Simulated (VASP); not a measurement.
Cu18N, 19 atoms in the cell. The cell holds a slab with vacuum, 19 atoms: a = 10.830 Å, b = 5.105 Å, c = 15.553 Å, α = 90.00°, β = 90.00°, γ = 90.00°. 

* Program: VASP 6.6.1
* Task: single point
* Functional: PBE
* Dispersion: D3(BJ)
* Potentials or basis: VASP PAW PBE potentials, release 64 (Cu, N)
* Cutoff: 520 eV
* k mesh: 2 × 3 × 1
* Occupations: fermi-dirac, width 0.05 eV
* Spin: no spin polarisation
* Dipole correction: no
* Further INCAR settings: LREAL = Auto; ALGO = Normal; EDIFF = 1e-06; NBANDS = 116

Potentials or basis: VASP PAW PBE potentials, release 64 (Cu, N).

Run with:

```bash
$ cat potpaw_PBE.64/Cu/POTCAR potpaw_PBE.64/N/POTCAR > POTCAR
$ mpirun -np 1 vasp_std > vasp.out
```

Hardware: 1 thread of AMD EPYC 9R45 96-Core Processor (Zen 5) (shared host).

Question: How long does it take, and how much memory?

Answer: Wall time 15 min on 1 thread of AMD EPYC 9R45 96-Core Processor (Zen 5) (shared host), peak memory 0.86 GiB. Counts: scf iterations 33, k points 4.
